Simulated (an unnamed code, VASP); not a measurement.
## Two plane-wave programs on NaBI4

File INCAR:

```
SYSTEM = NaBI4
PREC = Accurate
ENCUT = 520
EDIFF = 1E-7
ISMEAR = 0
SIGMA = 0.1
LREAL = .FALSE.
LASPH = .TRUE.
NELM = 80
ALGO = Normal
ISIF = 2
LWAVE = .FALSE.
LCHARG = .TRUE.
GGA = PE
LELF = .TRUE.
LVHAR = .TRUE.
NBANDS = 28
```

File KPOINTS:

```
Automatic mesh
0
G
  4 4 4
  0 0 0
```

Contents of POSCAR:

```
NaBI4
1.0
   -4.3423631400      4.3423631400      2.7453368400
    4.3423631400     -4.3423631400      2.7453368400
    4.3423631400      4.3423631400     -2.7453368400
Na B I
1 1 4
Direct
    0.0000000000      0.0000000000      0.0000000000
    0.5000000000      0.5000000000      0.0000000000
    0.1458998000      0.1458998000      0.5582274000
    0.5876724000      0.5876724000      0.4417726000
    0.8541002000      0.4123276000      0.0000000000
    0.4123276000      0.8541002000      0.0000000000
```

Input for the unnamed code:

```yaml
crystal:
  lattice:
    - [-4.34236314, 4.34236314, 2.74533684]
    - [4.34236314, -4.34236314, 2.74533684]
    - [4.34236314, 4.34236314, -2.74533684]
  atoms:
    - { symbol: Na, position: [0.0, 0.0, 0.0] }
    - { symbol: B, position: [0.5, 0.5, 0.0] }
    - { symbol: I, position: [0.1458998, 0.1458998, 0.5582274] }
    - { symbol: I, position: [0.5876724, 0.5876724, 0.4417726] }
    - { symbol: I, position: [0.8541002, 0.4123276, 0.0] }
    - { symbol: I, position: [0.4123276, 0.8541002, 0.0] }
basis:
  ecutwfc: 420
kpoints:
  mp_grid: { grid: [4, 4, 4] }
hamiltonian:
  xc: pbe
scf:
  occupations: { method: gaussian, width: 0.1 }
  lower_state_search: "off"
output:
  forces: true
  stress: true
  eigenvalues: true
```

Alike in both runs: task single point; functional PBE; k mesh 4 × 4 × 4; occupations gaussian, width 0.1 eV; no spin polarisation.

|  | VASP | unnamed code |
| --- | --- | --- |
| version | VASP 6.6.1 | unnamed code |
| potentials or method | VASP PAW PBE potentials, release 64 (Na_pv, B, I) | scalar-relativistic, plane waves, PAW |
| plane-wave cutoff (eV) | 520 | 420 |
| valence electrons in the cell | 38 | 80 |

|  | VASP | unnamed code | unnamed code less VASP |
| --- | --- | --- | --- |
| gap on the k mesh at the Fermi level (eV) | none | none | - |
| pressure (GPa) | 5.6 | 5.7 | +0.04 |
| traceless stress, the component that is largest in VASP (GPa) | 9.81 | 9.87 | +0.065 |
| rms of the force components (eV/Å) | 0.027 | 0.027 | -0.0002 |

Atom by atom the forces differ by 0.006 eV/Å (rms over components). A gap of «none» marks a metal or a gap that the smearing closes. The functional is the same, so the differences come from potentials, cutoffs and numerics. VASP's potentials hold 38 valence electrons a cell and the unnamed code's 80, so a difference there can come from the potentials and not from the codes.

Spin-orbit coupling is off throughout.

Cost of the runs:

- unnamed code: 3.5 s of wall time on 1 thread of an AMD EPYC 9R45 (Zen 5), started by `dft run input.yaml --threads 1 --pin off --max-ram 2560MiB --backend cpu --events-out ev --progress --plain --runs-dir out`.

Each time is that of a single run on a shared host, so it is rough. A run may also have computed things that aren't shown. The unnamed code was a development build.
